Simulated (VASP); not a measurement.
Runs of VASP 6.6.1 on NaAl3O. The structure is that of space group Pm-3m (No. 221), or close to it. The cells are those of the table. The cell was generated, and may not be a known phase.

| task | spin | cell | k mesh | gap on the mesh (eV) | pressure (GPa) | relaxed volume (Å³/atom) |
| --- | --- | --- | --- | --- | --- | --- |
| single point | off | a = 4.007 Å, 5 atoms | 4 × 4 × 4 | none | 29.8 | - |
| relaxation of cell and atoms | off | relaxed from a = 4.007 Å, 5 atoms | 4 × 4 × 4 | none | 0.2 | (a) |
| relaxation of cell and atoms | off | relaxed from a = 4.424 Å, 5 atoms | 8 × 8 × 8 | none | 0.0 | 17.48 |
| single point | collinear, ferromagnetic start | a = 4.424 Å, 5 atoms | 4 × 4 × 4 | none | 0.2 | - |

Alike in all rows: level PBE; potentials or basis VASP PAW PBE potentials, release 64 (Na_pv, Al, O); cutoff (eV) 600; smearing gaussian 0.1 eV.

**Question.** Estimate the missing entries.

**Answer.** (a) 17.32.

Caveats: some runs use coarse meshes; the volume moved by over 15 % at a fixed basis, so the end points are rough (at least some runs).

A gap of «none» marks levels without a gap at the run's occupations.

Wall times with 5 atoms in the input: PBE single point (2 runs), 12 to 50 s each; PBE cell relaxation (2 runs), 43 to 90 s each. They ran on one MPI rank of Intel Xeon (Emerald Rapids) or Intel Xeon 8481C. Launch command: `mpirun -np 1 vasp_std > vasp.out`. Each time covers all that its run computed. The hosts were shared with other jobs.
